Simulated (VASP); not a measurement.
Input of a VASP 6.6.1 run:

The input INCAR:

```
SYSTEM = BiSbS4
PREC = Accurate
ENCUT = 500
EDIFF = 1E-7
ISMEAR = 0
SIGMA = 0.15
LREAL = .False.
LASPH = .True.
NELM = 120
ALGO = Normal
ISIF = 3
LWAVE = .False.
LCHARG = .False.
GGA = PE
IBRION = 2
NSW = 36
EDIFFG = -0.08
GGA_COMPAT = .False.
NELMIN = 4
```

KPOINTS

```
regular mesh
0
Gamma
  3 3 3
  0 0 0
```

Contents of POSCAR:

```
BiSbS4
1.0
    0.0000000000      4.3749396900      4.3749396900
    4.3749396900      0.0000000000      4.3749396900
    4.3749396900      4.3749396900      0.0000000000
Sb Bi S
1 1 4
Direct
    0.7500000000      0.7500000000      0.7500000000
    0.0000000000      0.0000000000      0.0000000000
    0.8748070600      0.3750643100      0.3750643100
    0.3750643100      0.3750643100      0.3750643100
    0.3750643100      0.8748070600      0.3750643100
    0.3750643100      0.3750643100      0.8748070600
```

Potentials or basis: VASP PAW PBE potentials, release 64 (Sb, Bi_d, S).

Command:

```sh
$ cat potpaw_PBE.64/Sb/POTCAR potpaw_PBE.64/Bi_d/POTCAR potpaw_PBE.64/S/POTCAR > POTCAR
$ mpirun -np 1 vasp_std > vasp.out
```

(1) Predict the band gap on the k mesh.

(2) Predict the relaxed cell.

(3) What does it give for the relaxed volume?

Answers

(1) zero (bands 22 and 23 overlap by 1.23 eV).

(2) a = 5.514 Å, b = 5.514 Å, c = 5.514 Å, α = 60.00°, β = 60.00°, γ = 60.00°.

(3) 19.76 Å³/atom.

Caveat: the k points lie up to 0.47 Å⁻¹ apart in the final cell, too coarse for converged energies and pressures of a metal; the volume moved by over 15 % at a fixed basis, so the end points are rough; spin-orbit coupling is left out, which moves the levels of the heavy elements.

Timing: the PBE cell relaxation behind this (6 atoms in its input) needed 81 s (wall time) on one MPI rank of Intel Xeon 8481C. The host was shared, so the time is rough.
